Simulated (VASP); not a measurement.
MgO: single point with PBEsol

MgO:

```
Mg O
1.0
     0.00000    2.10217    2.10217
     2.10217    0.00000    2.10217
     2.10217    2.10217    0.00000
Mg O
1 1
Direct
  0.00000 0.00000 0.00000
  0.50000 0.50000 0.50000
```

| Quantity | Value |
| --- | --- |
| Program | VASP 6.6.1 |
| Task | single point |
| Functional | PBEsol |
| Potentials or basis | VASP PAW PBE potentials, release 64 (Mg, O) |
| Cutoff | 600 eV |
| k mesh | 6 × 6 × 6 |
| Occupations | gaussian, width 0.01 eV |
| Spin | no spin polarisation |

The pressure is 0.4 GPa. The band gap on the k mesh is 4.69 eV, direct.

Levels at points of the mesh, in eV from the valence-band top:
```
           k point  band 1  band 2  band 3  band 4  band 5  band 6  band 7  band 8  band 9
(0.00, 0.00, 0.00)  -17.23    0.00    0.00    0.00    4.69   15.66   15.66   15.66   19.52
(0.50, 0.00, 0.00)  -15.91   -4.70   -0.67   -0.67    7.78   12.56   16.23   16.23   20.85
(0.50, 0.50, 0.00)  -15.64   -4.17   -1.37   -1.37    8.93    9.94   13.03   18.93   18.93
```

Run time: 6 s on 1 thread of AMD EPYC 7R13 Processor (Zen 3), with other jobs on the host, peak memory 0.11 GiB.

Caveat: the k points lie up to 0.43 Å⁻¹ apart; the PAW data sets were made with another functional, which shifts forces and pressure a little. Expect the measured gap to be larger: semilocal functionals such as PBEsol lack the derivative discontinuity.
